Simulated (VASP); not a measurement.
# RbCl (Fm-3m) in VASP: a series of runs

RbCl is run at these levels: PBE; tasks: single point.

Everything below comes from runs of VASP 6.6.1. Logs are shortened: lines on timing, memory, paths and dates and some standing lists are left out, and cuts for length are marked.

**1. The cell of the first run**

The structure is cubic, space group Fm-3m (No. 225). Conventional cell: a = 6.414 Å, b = 6.414 Å, c = 6.414 Å, α = 90.00°, β = 90.00°, γ = 90.00°. Within 4.2 Å of Rb (site symmetry m-3m) lie 6 Cl at 3.21 Å. Within 4.2 Å of Cl (site symmetry m-3m) lie 6 Rb at 3.21 Å.

**2. Single point, PBE (volume scaled by 0.94)**

File INCAR:

```
SYSTEM = RbCl
  ALGO = Normal
  EDIFF = 1E-6
  ENCUT = 500
  GGA = PE
  GGA_COMPAT = .False.
  ISIF = 2
  ISMEAR = -1
  LASPH = .True.
  LCHARG = .False.
  LREAL = .False.
  LWAVE = .False.
  NBANDS = 15
  NELM = 120
  PREC = Accurate
  SIGMA = 0.05
```

File KPOINTS:

```
k-points
0
Gamma
  7 7 7
  0 0 0
```

File POSCAR:

```
RbCl
1.0
    0.0000000000      3.2071649199      3.2071649199
    3.2071649199      0.0000000000      3.2071649199
    3.2071649199      3.2071649199      0.0000000000
Rb Cl
1 1
Direct
    0.0000000000      0.0000000000      0.0000000000
    0.5000000000      0.5000000000      0.5000000000
```

Potentials or basis: VASP PAW PBE potentials, release 64 (Rb_sv, Cl).

Launch:

```console
$ cat potpaw_PBE.64/Rb_sv/POTCAR potpaw_PBE.64/Cl/POTCAR > POTCAR
$ mpirun -np 1 vasp_std > vasp.out
```

OUTCAR:

```text
SYSTEM = RbCl
   EDIFF = 1E-6
   ENCUT = 500
   GGA = PE
   ISIF = 2
   ISMEAR = -1
   LASPH = .True.
   LREAL = .False.
   NELM = 120
   PREC = Accurate

 ion  position               nearest neighbor table
   1  0.000  0.000  0.000-   2 3.21   2 3.21   2 3.21   2 3.21   2 3.21   2 3.21
   2  0.500  0.500  0.500-   1 3.21   1 3.21   1 3.21   1 3.21   1 3.21   1 3.21

  LATTYP: Found a face centered cubic cell.
 ALAT       =     6.4143298398

  Lattice vectors:

 A1 = (   0.0000000000,   3.2071649199,   3.2071649199)
 A2 = (   3.2071649199,   0.0000000000,   3.2071649199)
 A3 = (   3.2071649199,   3.2071649199,   0.0000000000)

Analysis of symmetry for initial positions (statically):
=====================================================================
 Subroutine PRICEL returns:
 Original cell was already a primitive cell.

 Routine SETGRP: Setting up the symmetry group for a
 face centered cubic supercell.

 Subroutine GETGRP returns: Found 48 space group operations
 (whereof 48 operations were pure point group operations)
 out of a pool of 48 trial point group operations.

The static configuration has the point symmetry O_h .

Analysis of symmetry for dynamics (positions and initial velocities):
=====================================================================
 Subroutine PRICEL returns:
 Original cell was already a primitive cell.

 Routine SETGRP: Setting up the symmetry group for a
 face centered cubic supercell.

 Subroutine GETGRP returns: Found 48 space group operations
 (whereof 48 operations were pure point group operations)
 out of a pool of 48 trial point group operations.

The dynamic configuration has the point symmetry O_h .

 Subroutine INISYM returns: Found 48 space group operations
 (whereof 48 operations are pure point group operations),
 and found     1 'primitive' translations

----------------------------------------------------------------------------------------

                                     Primitive cell

  volume of cell :      65.9772

  direct lattice vectors                    reciprocal lattice vectors
     0.000000000  3.207164920  3.207164920    -0.155900932  0.155900932  0.155900932
     3.207164920  0.000000000  3.207164920     0.155900932 -0.155900932  0.155900932
     3.207164920  3.207164920  0.000000000     0.155900932  0.155900932 -0.155900932

  length of vectors
     4.535616126  4.535616126  4.535616126     0.270028335  0.270028335  0.270028335

  position of ions in fractional coordinates (direct lattice)
     0.000000000  0.000000000  0.000000000
     0.500000000  0.500000000  0.500000000

  ion indices of the primitive-cell ions
   primitive index   ion index
                 1           1
                 2           2

----------------------------------------------------------------------------------------

 KPOINTS: k-points

Automatic generation of k-mesh.
 Grid dimensions read from file:
 generate k-points for:    7    7    7

 Generating k-lattice:

  Cartesian coordinates                     Fractional coordinates (reciprocal lattice)
    -0.022271562  0.022271562  0.022271562     0.142857143  0.000000000  0.000000000
     0.022271562 -0.022271562  0.022271562     0.000000000  0.142857143  0.000000000
     0.022271562  0.022271562 -0.022271562     0.000000000  0.000000000  0.142857143

  Length of vectors
     0.038575476  0.038575476  0.038575476

  Shift w.r.t. Gamma in fractional coordinates (k-lattice)
     0.000000000  0.000000000  0.000000000

 Subroutine IBZKPT returns following result:
 ===========================================

 Found     20 irreducible k-points:

 Following reciprocal coordinates:
            Coordinates               Weight
  0.000000  0.000000  0.000000      1.000000
  0.142857  0.000000  0.000000      8.000000
  0.285714  0.000000  0.000000      8.000000
  0.428571  0.000000  0.000000      8.000000
  0.142857  0.142857  0.000000      6.000000
  0.285714  0.142857  0.000000     24.000000
[... 12 lines left out ...]
 -0.428571  0.428571  0.142857     24.000000
 -0.285714  0.428571  0.142857     24.000000
   k-points           NKPTS =     20   k-points in BZ     NKDIM =     20   number of bands    NBANDS=     15
   number of dos      NEDOS =    301   number of ions     NIONS =      2
   total plane-waves  NPLWV =  46656
   dimension x,y,z NGX =    36 NGY =   36 NGZ =   36
   dimension x,y,z NGXF=    72 NGYF=   72 NGZF=   72
   ions per type =               1   1
   NGX,Y,Z   is equivalent  to a cutoff of  13.20, 13.20, 13.20 a.u.
   NGXF,Y,Z  is equivalent  to a cutoff of  26.39, 26.39, 26.39 a.u.
 SYSTEM =  RbCl
   PREC   = accura    normal or accurate (medium, high low for compatibility)
   ISTART =      0    job   : 0-new  1-cont  2-samecut
   ICHARG =      2    charge: 1-file 2-atom 10-const
   ISPIN  =      1    spin polarized calculation?
   LNONCOLLINEAR =      F non collinear calculations
   LSORBIT =      F    spin-orbit coupling
   LASPH  =      T    aspherical Exc in radial PAW
   ENCUT  =  500.0 eV  36.75 Ry    6.06 a.u.   8.27  8.27  8.27*2*pi/ulx,y,z
   NELM   =    120;   NELMIN=  2; NELMDL= -5     # of ELM steps
   EDIFF  = 0.1E-05   stopping-criterion for ELM
   LREAL  =      F    real-space projection
   EDIFFG = 0.1E-04   stopping-criterion for IOM
   NSW    =      0    number of steps for IOM
   IBRION =     -1    ionic relax: 0-MD 1-quasi-New 2-CG
   NFREE  =      0    steps in history (QN), initial steepest desc. (CG)
   ISIF   =      2    stress and relaxation
   ISYM   =      2    0-nonsym 1-usesym 2-fastsym
   POTIM  = 0.5000    time-step for ionic-motion
   TEBEG  =    0.0;   TEEND  =   0.0 temperature during run
   PSTRESS=    0.0 pullay stress
   NELECT =      16.0000    total number of electrons
   NUPDOWN=      -1.0000    fix difference up-down
   EMIN   =  10.00;   EMAX   =-10.00  energy-range for DOS
   EFERMI =   0.00;   METHOD = LEGACY
   ISMEAR =    -1;   SIGMA  =   0.05  broadening in eV -4-tet -1-fermi 0-gaus
   EFERMI_NEDOS =   21; number of points for ismear=-14 and -15
   IALGO  =     38    algorithm
   IMIX   =      4    mixing-type and parameters
     AMIX     =   0.40;   BMIX     =  1.00
     AMIX_MAG =   1.60;   BMIX_MAG =  1.00
  volume/ion in A,a.u.               =      32.99       222.62
  Fermi-wavevector in a.u.,A,eV,Ry     =   1.020901  1.929223 14.180514  1.042238
  Thomas-Fermi vector in A             =   2.154496
   LORBIT       =      0    0 simple, 1 ext, 2 COOP (PROOUT), +10 PAW based schemes
   GGA     = PE    functional components
   LHFCALC =     F    Hartree Fock is set to
   AEXX    =    0.0000 exact exchange contribution
   IVDW    =     0    specifies the selected vdW correction
   LEPSILON=     F    determine dielectric tensor
   LRPA    =     F    only Hartree local field effects (RPA)
 non-spin polarized calculation
  energy-cutoff  :      500.00
  volume of cell :       65.98
 maximum number of plane-waves:      1691
 NGX is ok and might be reduce to    36
   NGX = 17   NGY = 17   NGZ = 17

 number of electron      15.9999998 magnetization

 Free energy of the ion-electron system (eV)
  ---------------------------------------------------
  ext. energy  EPLUGINS =         0.00000000
  ---------------------------------------------------
  free energy    TOTEN  =        -6.60922817 eV

  energy without entropy =       -6.60922817  energy(sigma->0) =       -6.60922817

 E-fermi :  -0.4141     XC(G=0):  -7.6681

 val. band max:       -1.5700275689   @ k =   0.0000   0.0000   0.0000
 cond. band min:       3.6844778706   @ k =   0.0000   0.0000   0.0000
 fundamental gap:      5.2545054395
 Fermi energy:        -0.4140833612

 k-point     1 :       0.0000    0.0000    0.0000
  band No.  band energies     occupation
      1     -25.3190      2.00000
      2     -13.6429      2.00000
      3      -9.3666      2.00000
      4      -9.3666      2.00000
      5      -9.3666      2.00000
      6      -1.5700      2.00000
      7      -1.5700      2.00000
      8      -1.5700      2.00000
      9       3.6845      0.00000
     10       6.4630      0.00000
     11       6.4630      0.00000
     12       6.4630      0.00000
     13       7.4981      0.00000
     14       7.4981      0.00000
     15      10.7764      0.00000

 k-point     2 :       0.1429    0.0000    0.0000
  band No.  band energies     occupation
      1     -25.3146      2.00000
      2     -13.6606      2.00000
      3      -9.3691      2.00000
      4      -9.3691      2.00000
      5      -9.3569      2.00000
      6      -1.7950      2.00000
      7      -1.6533      2.00000
      8      -1.6533      2.00000
      9       4.1890      0.00000
     10       6.3300      0.00000
     11       6.7383      0.00000
     12       6.7383      0.00000
     13       7.8415      0.00000
     14       7.8415      0.00000
     15      11.6335      0.00000

 k-point     3 :       0.2857    0.0000    0.0000
  band No.  band energies     occupation
      1     -25.3045      2.00000
      2     -13.7000      2.00000
      3      -9.3747      2.00000
      4      -9.3747      2.00000
      5      -9.3357      2.00000
      6      -2.2220      2.00000
      7      -1.8304      2.00000
      8      -1.8304      2.00000
      9       5.3474      0.00000
     10       6.3062      0.00000
     11       7.5232      0.00000
     12       7.5232      0.00000
     13       8.7524      0.00000
     14       8.7524      0.00000
     15      12.2730      0.00000
[... 271 lines left out ...]
 k-point    19 :      -0.4286    0.4286    0.1429
  band No.  band energies     occupation
      1     -25.2897      2.00000
      2     -13.6280      2.00000
      3      -9.6283      2.00000
      4      -9.5333      2.00000
      5      -9.4013      2.00000
      6      -1.9920      2.00000
      7      -1.8598      2.00000
      8      -1.7230      2.00000
      9       5.2050      0.00000
     10       6.9451      0.00000
     11       7.9925      0.00000
     12       9.0020      0.00000
     13       9.2982      0.00000
     14      10.2056      0.00000
     15      10.8736      0.00000

 k-point    20 :      -0.2857    0.4286    0.1429
  band No.  band energies     occupation
      1     -25.2889      2.00000
      2     -13.6414      2.00000
      3      -9.6205      2.00000
      4      -9.5472      2.00000
      5      -9.3545      2.00000
      6      -2.1045      2.00000
      7      -1.8251      2.00000
      8      -1.8194      2.00000
      9       5.8949      0.00000
     10       6.6453      0.00000
     11       8.1654      0.00000
     12       8.2850      0.00000
     13      10.0147      0.00000
     14      10.2058      0.00000
     15      11.3734      0.00000

------------------------ aborting loop because EDIFF is reached ----------------------------------------

  FORCE on cell =-STRESS in cart. coord.  units (eV):
  Direction    XX          YY          ZZ          XY          YZ          ZX
  --------------------------------------------------------------------------------------
  -------------------------------------------------------------------------------------
  Total        1.0576747      1.0576747      1.0576747      0.0000000      0.0000000      0.0000000
  in kB       25.6843640     25.6843640     25.6843640      0.0000000      0.0000000      0.0000000
  external PRESSURE =      25.6843640 kB  Pullay stress =       0.0000000 kB

 VOLUME and BASIS-vectors are now :
 -----------------------------------------------------------------------------
  energy-cutoff  :      500.00
  volume of cell :       65.98
      direct lattice vectors                 reciprocal lattice vectors
     0.000000000  3.207164920  3.207164920    -0.155900932  0.155900932  0.155900932
     3.207164920  0.000000000  3.207164920     0.155900932 -0.155900932  0.155900932
     3.207164920  3.207164920  0.000000000     0.155900932  0.155900932 -0.155900932

 POSITION                                       TOTAL-FORCE (eV/Angst)
 -----------------------------------------------------------------------------------
      0.00000      0.00000      0.00000        -0.000000     -0.000000     -0.000000
      3.20716      3.20716      3.20716         0.000000      0.000000      0.000000
 -----------------------------------------------------------------------------------
    total drift:                                0.000000      0.000000      0.000000

  FREE ENERGIE OF THE ION-ELECTRON SYSTEM (eV)
  ---------------------------------------------------
  free  energy   TOTEN  =        -6.6092281718 eV

  energy  without entropy=       -6.6092281717  energy(sigma->0) =       -6.60922817
```

Wall time 48 s (1 thread of AMD EPYC 7R13, shared host); peak memory 0.17 GiB.

What came out:

* Free energy: -6.6092 eV
* Pressure: 2.6 GPa
* Band gap on the k mesh: 5.25 eV, direct

Levels at points of the mesh, in eV from the valence-band top:
| k point | band 5 | band 6 | band 7 | band 8 | band 9 | band 10 | band 11 | band 12 |
| --- | --- | --- | --- | --- | --- | --- | --- | --- |
| (0.00, 0.00, 0.00) | -7.80 | 0.00 | 0.00 | 0.00 | 5.25 | 8.03 | 8.03 | 8.03 |

**3. Single point, PBE (volume scaled by 0.96)**

File INCAR:

```
SYSTEM = RbCl
PREC = Accurate ; ENCUT = 500
EDIFF = 1E-6 ; ISMEAR = -1
SIGMA = 0.05 ; LREAL = .FALSE.
LASPH = .TRUE. ; NELM = 120
ALGO = Normal ; ISIF = 2
LWAVE = .FALSE. ; LCHARG = .FALSE.
GGA = PE ; NBANDS = 15
GGA_COMPAT = .FALSE.
```

File KPOINTS:

```
Automatic mesh
0
G
  7 7 7
  0 0 0
```

File POSCAR:

```
RbCl
1.0
    0.0000000000      3.2297513325      3.2297513325
    3.2297513325      0.0000000000      3.2297513325
    3.2297513325      3.2297513325      0.0000000000
Rb Cl
1 1
Direct
    0.0000000000      0.0000000000      0.0000000000
    0.5000000000      0.5000000000      0.5000000000
```

Potentials or basis: VASP PAW PBE potentials, release 64 (Rb_sv, Cl).

Launch:

```console
$ cat potpaw_PBE.64/Rb_sv/POTCAR potpaw_PBE.64/Cl/POTCAR > POTCAR
$ mpirun -np 1 vasp_std > vasp.out
```

OUTCAR:

```text
SYSTEM = RbCl
   PREC = Accurate
   ENCUT = 500
   EDIFF = 1E-6
   ISMEAR = -1
   LREAL = .FALSE.
   LASPH = .TRUE.
   NELM = 120
   ISIF = 2
   GGA = PE

 ion  position               nearest neighbor table
   1  0.000  0.000  0.000-   2 3.23   2 3.23   2 3.23   2 3.23   2 3.23   2 3.23
   2  0.500  0.500  0.500-   1 3.23   1 3.23   1 3.23   1 3.23   1 3.23   1 3.23

  LATTYP: Found a face centered cubic cell.
 ALAT       =     6.4595026650

  Lattice vectors:

 A1 = (   0.0000000000,   3.2297513325,   3.2297513325)
 A2 = (   3.2297513325,   0.0000000000,   3.2297513325)
 A3 = (   3.2297513325,   3.2297513325,   0.0000000000)

Analysis of symmetry for initial positions (statically):
=====================================================================
 Subroutine PRICEL returns:
 Original cell was already a primitive cell.

 Routine SETGRP: Setting up the symmetry group for a
 face centered cubic supercell.

 Subroutine GETGRP returns: Found 48 space group operations
 (whereof 48 operations were pure point group operations)
 out of a pool of 48 trial point group operations.

[... 170 lines left out ...]
      5      -9.5006      2.00000
      6      -1.6580      2.00000
      7      -1.6580      2.00000
      8      -1.6580      2.00000
      9       3.5242      0.00000
     10       6.3668      0.00000
     11       6.3668      0.00000
     12       6.3668      0.00000
     13       7.3874      0.00000
     14       7.3874      0.00000
[... 329 lines left out ...]
      2     -13.7052      2.00000
      3      -9.7353      2.00000
      4      -9.6678      2.00000
      5      -9.4912      2.00000
      6      -2.1721      2.00000
      7      -1.9105      2.00000
      8      -1.9101      2.00000
      9       5.7871      0.00000
     10       6.5172      0.00000
     11       7.9679      0.00000
     12       8.1012      0.00000
     13       9.8376      0.00000
     14      10.0056      0.00000
     15      11.1459      0.00000

------------------------ aborting loop because EDIFF is reached ----------------------------------------

  FORCE on cell =-STRESS in cart. coord.  units (eV):
  Direction    XX          YY          ZZ          XY          YZ          ZX
  --------------------------------------------------------------------------------------
  -------------------------------------------------------------------------------------
  Total        0.8585406      0.8585406      0.8585406     -0.0000000      0.0000000      0.0000000
  in kB       20.4142857     20.4142857     20.4142857     -0.0000000      0.0000000      0.0000000
  external PRESSURE =      20.4142857 kB  Pullay stress =       0.0000000 kB

 VOLUME and BASIS-vectors are now :
 -----------------------------------------------------------------------------
  energy-cutoff  :      500.00
  volume of cell :       67.38
      direct lattice vectors                 reciprocal lattice vectors
     0.000000000  3.229751332  3.229751332    -0.154810680  0.154810680  0.154810680
     3.229751332  0.000000000  3.229751332     0.154810680 -0.154810680  0.154810680
     3.229751332  3.229751332  0.000000000     0.154810680  0.154810680 -0.154810680

 POSITION                                       TOTAL-FORCE (eV/Angst)
 -----------------------------------------------------------------------------------
      0.00000      0.00000      0.00000        -0.000000     -0.000000     -0.000000
      3.22975      3.22975      3.22975         0.000000      0.000000      0.000000
 -----------------------------------------------------------------------------------
    total drift:                                0.000000      0.000000      0.000000

  FREE ENERGIE OF THE ION-ELECTRON SYSTEM (eV)
  ---------------------------------------------------
  free  energy   TOTEN  =        -6.6297411955 eV

  energy  without entropy=       -6.6297411954  energy(sigma->0) =       -6.62974120
```

OSZICAR:

```text
N       E                     dE             d eps       ncg     rms          rms(c)
DAV:   1     0.828102745871E+02    0.82810E+02   -0.69531E+03   600   0.916E+02
DAV:   2    -0.179686845695E+01   -0.84607E+02   -0.77967E+02   911   0.172E+02
DAV:   3    -0.686042916562E+01   -0.50636E+01   -0.50352E+01   782   0.427E+01
DAV:   4    -0.697532108133E+01   -0.11489E+00   -0.11487E+00   877   0.647E+00
DAV:   5    -0.697647916097E+01   -0.11581E-02   -0.11580E-02   826   0.528E-01    0.346E+00
DAV:   6    -0.663465104132E+01    0.34183E+00   -0.47443E-01   782   0.349E+00    0.267E+00
DAV:   7    -0.661481136266E+01    0.19840E-01   -0.12028E-01   803   0.189E+00    0.153E+00
DAV:   8    -0.662812043538E+01   -0.13309E-01   -0.14965E-02   749   0.777E-01    0.151E-01
DAV:   9    -0.662912967792E+01   -0.10092E-02   -0.12147E-03   789   0.193E-01    0.101E-01
DAV:  10    -0.662971983201E+01   -0.59015E-03   -0.54525E-04   635   0.144E-01    0.156E-02
DAV:  11    -0.662973348096E+01   -0.13649E-04   -0.19552E-05   818   0.281E-02    0.691E-03
DAV:  12    -0.662974104598E+01   -0.75650E-05   -0.11152E-05   649   0.219E-02    0.177E-03
DAV:  13    -0.662974119549E+01   -0.14951E-06   -0.15624E-07   657   0.270E-03
   1 F= -.66297412E+01 E0= -.66297412E+01  d E =-.114077E-09
```

stdout:

```text
POSCAR found type information on POSCAR RbCl
 POSCAR found :  2 types and       2 ions
 scaLAPACK will be used
 LDA part: xc-table for (Slater+PW92), standard interpolation
 POSCAR, INCAR and KPOINTS ok, starting setup
 FFT: planning ... GRIDC
 FFT: planning ... GRID_SOFT
 FFT: planning ... GRID
 WAVECAR not read
 entering main loop
```

Run time: 51 s. Hardware: 1 thread of AMD EPYC 7R13, shared host; peak memory 0.17 GiB.

Results:

* Free energy: -6.6297 eV
* Pressure: 2.0 GPa
* Band gap on the k mesh: 5.18 eV, direct

(Continued in part 2 of 2.)
